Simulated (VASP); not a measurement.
# Os (Fm-3m) in VASP: a series of runs

The runs below take Os through single point, with PBEsol.

Program: VASP 6.6.1. These are calculated values, not measurements. Logs are shortened: lines on timing, memory, paths and dates and some standing lists are left out, and cuts for length are marked.

### 1 The cell of the first run

Symmetry: Fm-3m, No. 225, cubic system. Conventional cell: a = 3.826 Å, b = 3.826 Å, c = 3.826 Å, α = 90.00°, β = 90.00°, γ = 90.00°. Within 3.6 Å of Os (site symmetry m-3m) lie 12 Os at 2.71 Å.

This isn't the form of Os at room conditions, which is hcp.

### 2 Single point, PBEsol

INCAR

```
SYSTEM = Os
PREC = Accurate
ENCUT = 600
EDIFF = 1E-6
ISMEAR = 0
SIGMA = 0.1
LREAL = .FALSE.
LASPH = .TRUE.
NELM = 120
ALGO = Normal
ISIF = 2
LWAVE = .FALSE.
LCHARG = .FALSE.
GGA = PS
NBANDS = 10
GGA_COMPAT = .FALSE.
```

KPOINTS

```
Automatic mesh
0
G
  8 8 8
  0 0 0
```

POSCAR

```
Os
1.0
    0.0000000000      1.9129311828      1.9129311828
    1.9129311828      0.0000000000      1.9129311828
    1.9129311828      1.9129311828      0.0000000000
Os
1
Direct
    0.0000000000      0.0000000000      0.0000000000
```

Potentials or basis: VASP PAW PBE potentials, release 64 (Os).

The run is started by

```bash
cat potpaw_PBE.64/Os/POTCAR > POTCAR
mpirun -np 1 vasp_std > vasp.out
```

OUTCAR:

```text
SYSTEM = Os
   PREC = Accurate
   ENCUT = 600
   EDIFF = 1E-6
   ISMEAR = 0
   LREAL = .FALSE.
   LASPH = .TRUE.
   NELM = 120
   ISIF = 2
   GGA = PS

 ion  position               nearest neighbor table
   1  0.000  0.000  0.000-

  LATTYP: Found a face centered cubic cell.
 ALAT       =     3.8258623656

  Lattice vectors:

 A1 = (   0.0000000000,   1.9129311828,   1.9129311828)
 A2 = (   1.9129311828,   0.0000000000,   1.9129311828)
 A3 = (   1.9129311828,   1.9129311828,   0.0000000000)

Analysis of symmetry for initial positions (statically):
=====================================================================
 Subroutine PRICEL returns:
 Original cell was already a primitive cell.

 Routine SETGRP: Setting up the symmetry group for a
 face centered cubic supercell.

 Subroutine GETGRP returns: Found 48 space group operations
 (whereof 48 operations were pure point group operations)
 out of a pool of 48 trial point group operations.

The static configuration has the point symmetry O_h .

Analysis of symmetry for dynamics (positions and initial velocities):
=====================================================================
 Subroutine PRICEL returns:
 Original cell was already a primitive cell.

 Routine SETGRP: Setting up the symmetry group for a
 face centered cubic supercell.

 Subroutine GETGRP returns: Found 48 space group operations
 (whereof 48 operations were pure point group operations)
 out of a pool of 48 trial point group operations.

The dynamic configuration has the point symmetry O_h .

 Subroutine INISYM returns: Found 48 space group operations
 (whereof 48 operations are pure point group operations),
 and found     1 'primitive' translations

----------------------------------------------------------------------------------------

                                     Primitive cell

  volume of cell :      14.0000

  direct lattice vectors                    reciprocal lattice vectors
     0.000000000  1.912931183  1.912931183    -0.261378979  0.261378979  0.261378979
     1.912931183  0.000000000  1.912931183     0.261378979 -0.261378979  0.261378979
     1.912931183  1.912931183  0.000000000     0.261378979  0.261378979 -0.261378979

  length of vectors
     2.705293223  2.705293223  2.705293223     0.452721672  0.452721672  0.452721672

  position of ions in fractional coordinates (direct lattice)
     0.000000000  0.000000000  0.000000000

  ion indices of the primitive-cell ions
   primitive index   ion index
                 1           1

----------------------------------------------------------------------------------------

 KPOINTS: Automatic mesh

Automatic generation of k-mesh.
 Grid dimensions read from file:
 generate k-points for:    8    8    8

 Generating k-lattice:

  Cartesian coordinates                     Fractional coordinates (reciprocal lattice)
    -0.032672372  0.032672372  0.032672372     0.125000000  0.000000000  0.000000000
     0.032672372 -0.032672372  0.032672372     0.000000000  0.125000000  0.000000000
     0.032672372  0.032672372 -0.032672372     0.000000000  0.000000000  0.125000000

  Length of vectors
     0.056590209  0.056590209  0.056590209

  Shift w.r.t. Gamma in fractional coordinates (k-lattice)
     0.000000000  0.000000000  0.000000000

 Subroutine IBZKPT returns following result:
 ===========================================

 Found     29 irreducible k-points:

 Following reciprocal coordinates:
            Coordinates               Weight
  0.000000  0.000000  0.000000      1.000000
  0.125000  0.000000  0.000000      8.000000
  0.250000  0.000000  0.000000      8.000000
  0.375000  0.000000  0.000000      8.000000
  0.500000  0.000000  0.000000      4.000000
  0.125000  0.125000  0.000000      6.000000
[... 16 lines left out ...]
  0.500000  0.250000  0.125000     48.000000
 -0.375000  0.250000  0.125000     24.000000
 [... further k-points ...]
   k-points           NKPTS =     29   k-points in BZ     NKDIM =     29   number of bands    NBANDS=     10
   number of dos      NEDOS =    301   number of ions     NIONS =      1
   total plane-waves  NPLWV =  13824
   dimension x,y,z NGX =    24 NGY =   24 NGZ =   24
   dimension x,y,z NGXF=    48 NGYF=   48 NGZF=   48
   ions per type =               1
   NGX,Y,Z   is equivalent  to a cutoff of  14.75, 14.75, 14.75 a.u.
   NGXF,Y,Z  is equivalent  to a cutoff of  29.50, 29.50, 29.50 a.u.
 SYSTEM =  Os
   PREC   = accura    normal or accurate (medium, high low for compatibility)
   ISTART =      0    job   : 0-new  1-cont  2-samecut
   ICHARG =      2    charge: 1-file 2-atom 10-const
   ISPIN  =      1    spin polarized calculation?
   LNONCOLLINEAR =      F non collinear calculations
   LSORBIT =      F    spin-orbit coupling
   LASPH  =      T    aspherical Exc in radial PAW
   ENCUT  =  600.0 eV  44.10 Ry    6.64 a.u.   5.40  5.40  5.40*2*pi/ulx,y,z
   NELM   =    120;   NELMIN=  2; NELMDL= -5     # of ELM steps
   EDIFF  = 0.1E-05   stopping-criterion for ELM
   LREAL  =      F    real-space projection
[... 7 lines left out ...]
   TEBEG  =    0.0;   TEEND  =   0.0 temperature during run
   PSTRESS=    0.0 pullay stress
   NELECT =       8.0000    total number of electrons
   NUPDOWN=      -1.0000    fix difference up-down
   EMIN   =  10.00;   EMAX   =-10.00  energy-range for DOS
   EFERMI =   0.00;   METHOD = LEGACY
   ISMEAR =     0;   SIGMA  =   0.10  broadening in eV -4-tet -1-fermi 0-gaus
   EFERMI_NEDOS =   21; number of points for ismear=-14 and -15
   IALGO  =     38    algorithm
   IMIX   =      4    mixing-type and parameters
     AMIX     =   0.40;   BMIX     =  1.00
     AMIX_MAG =   1.60;   BMIX_MAG =  1.00
  volume/ion in A,a.u.               =      14.00        94.48
  Fermi-wavevector in a.u.,A,eV,Ry     =   1.358508  2.567208 25.110144  1.845544
  Thomas-Fermi vector in A             =   2.485335
   LORBIT       =      0    0 simple, 1 ext, 2 COOP (PROOUT), +10 PAW based schemes
   GGA     = PS    functional components
   LHFCALC =     F    Hartree Fock is set to
   AEXX    =    0.0000 exact exchange contribution
   IVDW    =     0    specifies the selected vdW correction
   LEPSILON=     F    determine dielectric tensor
   LRPA    =     F    only Hartree local field effects (RPA)
 non-spin polarized calculation
 Gauss-broadening in eV      SIGMA  =   0.10
  energy-cutoff  :      600.00
  volume of cell :       14.00
 maximum number of plane-waves:       489
 NGX is ok and might be reduce to    24

 number of electron       8.0000000 magnetization

 Free energy of the ion-electron system (eV)
  ---------------------------------------------------
  ext. energy  EPLUGINS =         0.00000000
  ---------------------------------------------------
  free energy    TOTEN  =       -12.11619375 eV

  energy without entropy =      -12.10844309  energy(sigma->0) =      -12.11231842

 E-fermi :   8.9612     XC(G=0): -14.1496

 val. band max:        8.9319166308   @ k =  -0.3750   0.3750   0.1250
 cond. band min:       9.0002668617   @ k =  -0.2500   0.2500   0.0000
 fundamental gap:      0.0683502309
 Fermi energy:         8.9612340626

 k-point     1 :       0.0000    0.0000    0.0000
  band No.  band energies     occupation
      1      -1.6929      2.00000
      2       6.1616      2.00000
      3       6.1616      2.00000
      4       6.1616      2.00000
      5       9.2151      0.00033
      6       9.2151      0.00033
      7      23.4645      0.00000
      8      29.2370      0.00000
      9      29.2370      0.00000
     10      29.2370      0.00000

 k-point     2 :       0.1250    0.0000    0.0000
  band No.  band energies     occupation
      1      -0.9857      2.00000
      2       5.7755      2.00000
      3       6.4545      2.00000
      4       6.4545      2.00000
      5       9.0326      0.31312
      6       9.0326      0.31312
      7      24.7107      0.00000
      8      26.6891      0.00000
      9      30.5051      0.00000
     10      30.5051      0.00000

 k-point     3 :       0.2500    0.0000    0.0000
  band No.  band energies     occupation
      1       0.6130      2.00000
      2       5.4909      2.00000
      3       6.6359      2.00000
      4       6.6359      2.00000
      5       9.3895      0.00000
      6       9.3895      0.00000
      7      23.3310      0.00000
      8      26.8137      0.00000
      9      33.7462      0.00000
     10      33.9591      0.00000

 k-point     4 :       0.3750    0.0000    0.0000
  band No.  band energies     occupation
      1       1.4246      2.00000
      2       6.2206      2.00000
      3       6.2206      2.00000
      4       7.1261      2.00000
      5      10.8064      0.00000
      6      10.8064      0.00000
      7      20.3485      0.00000
      8      24.2722      0.00000
      9      31.4794      0.00000
     10      31.4794      0.00000
[... 222 lines left out ...]
 k-point    22 :       0.3750    0.2500    0.1250
  band No.  band energies     occupation
      1       2.0685      2.00000
      2       4.2679      2.00000
      3       5.9644      2.00000
      4       8.4160      2.00000
      5       8.4211      2.00000
      6      11.4337      0.00000
      7      24.3822      0.00000
      8      27.6444      0.00000
      9      28.4836      0.00000
     10      30.1757      0.00000

 k-point    23 :       0.5000    0.2500    0.1250
  band No.  band energies     occupation
      1       3.0097      2.00000
      2       4.7673      2.00000
      3       5.2850      2.00000
      4       7.9104      2.00000
      5      10.3536      0.00000
      6      13.5810      0.00000
      7      20.6280      0.00000
      8      25.9202      0.00000
      9      26.6568      0.00000
     10      31.6943      0.00000

 k-point    24 :      -0.3750    0.2500    0.1250
  band No.  band energies     occupation
      1       3.0581      2.00000
      2       4.4982      2.00000
      3       6.3301      2.00000
      4       7.5574      2.00000
      5      11.2404      0.00000
      6      15.6330      0.00000
      7      17.3070      0.00000
      8      25.7081      0.00000
      9      26.3961      0.00000
     10      29.6428      0.00000

 [... further k-points ...]

------------------------ aborting loop because EDIFF is reached ----------------------------------------

  FORCE on cell =-STRESS in cart. coord.  units (eV):
  Direction    XX          YY          ZZ          XY          YZ          ZX
  --------------------------------------------------------------------------------------
  -------------------------------------------------------------------------------------
  Total       -0.1058428     -0.1058428     -0.1058428      0.0000000      0.0000000      0.0000000
  in kB      -12.1127825    -12.1127825    -12.1127825      0.0000000      0.0000000      0.0000000
  external PRESSURE =     -12.1127825 kB  Pullay stress =       0.0000000 kB

 VOLUME and BASIS-vectors are now :
 -----------------------------------------------------------------------------
  energy-cutoff  :      600.00
  volume of cell :       14.00
      direct lattice vectors                 reciprocal lattice vectors
     0.000000000  1.912931183  1.912931183    -0.261378979  0.261378979  0.261378979
     1.912931183  0.000000000  1.912931183     0.261378979 -0.261378979  0.261378979
     1.912931183  1.912931183  0.000000000     0.261378979  0.261378979 -0.261378979

 POSITION                                       TOTAL-FORCE (eV/Angst)
 -----------------------------------------------------------------------------------
      0.00000      0.00000      0.00000        -0.000000     -0.000000      0.000000
 -----------------------------------------------------------------------------------
    total drift:                               -0.000000      0.000000     -0.000000

  FREE ENERGIE OF THE ION-ELECTRON SYSTEM (eV)
  ---------------------------------------------------
  free  energy   TOTEN  =       -12.1161937545 eV

  energy  without entropy=      -12.1084430926  energy(sigma->0) =      -12.11231842
```

Run time: 5.3 s. Hardware: 1 thread of Intel Xeon 8481C, shared host; peak memory 0.14 GiB.

What came out:

```yaml
Free_energy: -12.1162 eV
Pressure: -1.2 GPa
Band_gap_on_the_k_mesh: zero (bands 4 and 5 overlap by 3.36 eV)
```

Caveat: the PAW data sets were made with another functional, which shifts forces and pressure a little; spin-orbit coupling is left out, which moves the levels of the heavy elements.

### 3 Single point, PBEsol

This run uses another cell than the first one, of 13.94 Å³/atom.

INCAR

```
SYSTEM = Os
PREC = Accurate ; ENCUT = 600
EDIFF = 1E-6 ; ISMEAR = 0
SIGMA = 0.1 ; LREAL = .FALSE.
LASPH = .TRUE. ; NELM = 120
ALGO = Normal ; ISIF = 2
LWAVE = .FALSE. ; LCHARG = .FALSE.
GGA = PS ; NBANDS = 10
GGA_COMPAT = .FALSE.
```

KPOINTS

```
regular mesh
0
G
  18 18 18
  0 0 0
```

POSCAR

```
Os
1.0
    0.0000000000      1.9102056067      1.9102056067
    1.9102056067      0.0000000000      1.9102056067
    1.9102056067      1.9102056067      0.0000000000
Os
1
Direct
    0.0000000000      0.0000000000      0.0000000000
```

Potentials or basis: VASP PAW PBE potentials, release 64 (Os).

The run is started by

```bash
cat potpaw_PBE.64/Os/POTCAR > POTCAR
mpirun -np 1 vasp_std > vasp.out
```

OUTCAR:

```text
SYSTEM = Os
   PREC = Accurate
   ENCUT = 600
   EDIFF = 1E-6
   ISMEAR = 0
   LREAL = .FALSE.
   LASPH = .TRUE.
   NELM = 120
   ISIF = 2
   GGA = PS

 ion  position               nearest neighbor table
   1  0.000  0.000  0.000-

  LATTYP: Found a face centered cubic cell.
 ALAT       =     3.8204112134

  Lattice vectors:

 A1 = (   0.0000000000,   1.9102056067,   1.9102056067)
 A2 = (   1.9102056067,   0.0000000000,   1.9102056067)
 A3 = (   1.9102056067,   1.9102056067,   0.0000000000)

[... 490 lines left out ...]
     10      33.3896      0.00000

 [... further k-points ...]

------------------------ aborting loop because EDIFF is reached ----------------------------------------

  FORCE on cell =-STRESS in cart. coord.  units (eV):
  Direction    XX          YY          ZZ          XY          YZ          ZX
  --------------------------------------------------------------------------------------
  -------------------------------------------------------------------------------------
  Total        0.0561938      0.0561938      0.0561938      0.0000000     -0.0000000      0.0000000
  in kB        6.4584584      6.4584584      6.4584584      0.0000000     -0.0000000      0.0000000
  external PRESSURE =       6.4584584 kB  Pullay stress =       0.0000000 kB

 VOLUME and BASIS-vectors are now :
 -----------------------------------------------------------------------------
  energy-cutoff  :      600.00
  volume of cell :       13.94
      direct lattice vectors                 reciprocal lattice vectors
     0.000000000  1.910205607  1.910205607    -0.261751928  0.261751928  0.261751928
     1.910205607  0.000000000  1.910205607     0.261751928 -0.261751928  0.261751928
     1.910205607  1.910205607  0.000000000     0.261751928  0.261751928 -0.261751928

 POSITION                                       TOTAL-FORCE (eV/Angst)
 -----------------------------------------------------------------------------------
      0.00000      0.00000      0.00000        -0.000000     -0.000000      0.000000
 -----------------------------------------------------------------------------------
    total drift:                               -0.000000      0.000000      0.000000

  FREE ENERGIE OF THE ION-ELECTRON SYSTEM (eV)
  ---------------------------------------------------
  free  energy   TOTEN  =       -12.1046003728 eV

  energy  without entropy=      -12.1007636884  energy(sigma->0) =      -12.10268203
```

It took 16 s on 1 thread of Intel Xeon 8481C, shared host; peak memory 0.17 GiB.

What came out:

- Free energy: -12.1046 eV
- Pressure: 0.6 GPa
- Band gap on the k mesh: zero (bands 4 and 5 overlap by 3.88 eV)

Levels at points of the mesh, in eV from the Fermi level:
```tsv
k point	band 1	band 2	band 3	band 4	band 5	band 6	band 7	band 8	band 9
(0.00, 0.00, 0.00)	-10.87	-2.99	-2.99	-2.99	0.10	0.10	14.31	20.13	20.13
(0.50, 0.00, 0.00)	-7.73	-3.15	-3.15	-0.21	2.54	2.54	9.09	13.83	20.47
(0.50, 0.50, 0.00)	-7.63	-6.91	2.39	2.50	3.23	3.23	12.33	12.33	12.38
```

Caveat: the PAW data sets were made with another functional, which shifts forces and pressure a little; spin-orbit coupling is left out, which moves the levels of the heavy elements.

The gap in the log of VASP goes by the Fermi energy; the results here count the filled bands.